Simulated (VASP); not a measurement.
## RaF2NH3: single point with PBE

The system is RaF2NH3, in a box.

```
Ra F N H
1.0
    12.40000    0.00000    0.00000
     0.00000   12.55000    0.00000
     0.00000    0.00000   10.43000
Ra F N H
1 2 1 3
Direct
  0.52921 0.60987 0.56838
  0.63701 0.50431 0.43697
  0.38156 0.64137 0.43145
  0.41231 0.42333 0.49609
  0.36290 0.35857 0.50847
  0.37100 0.48036 0.44295
  0.47660 0.40006 0.43961
```

| Property | Result |
| --- | --- |
| Program | VASP 6.6.1 |
| Task | single point |
| Functional | PBE |
| Potentials or basis | VASP PAW PBE potentials, release 64 (Ra_sv, F, N, H) |
| Cutoff | 520 eV |
| k mesh | 1 × 1 × 1 |
| Occupations | gaussian, width 0.01 eV |
| Spin | no spin polarisation |
| Dipole correction | no |
| Further INCAR settings | ALGO = Normal; EDIFF = 1e-06; NBANDS = 25; NELMDL = -8 |

| Quantity | Value |
| --- | --- |
| Largest force | 0.422 eV/Å |
| Gap between the frontier levels | 4.69 eV |

Forces on the atoms (eV/Å):
```
Ra  -0.056 -0.086 -0.146
F    0.001  0.084  0.076
F    0.102  0.093  0.088
N   -0.044 -0.063 -0.415
H    0.164  0.239  0.026
H    0.059 -0.285  0.176
H   -0.225  0.017  0.196
```

Levels at points of the mesh, in eV from the valence-band top:
| k point | band 13 | band 14 | band 15 | band 16 | band 17 | band 18 | band 19 | band 20 |
| --- | --- | --- | --- | --- | --- | --- | --- | --- |
| (0.00, 0.00, 0.00) | -0.31 | -0.25 | -0.09 | 0.00 | 4.69 | 5.91 | 6.09 | 6.33 |

It took 5.7 min on 1 thread of Intel Xeon 8259CL, on a shared host, peak memory 1.3 GiB.

Caveat: spin-orbit coupling is left out, which moves the levels of the heavy elements.
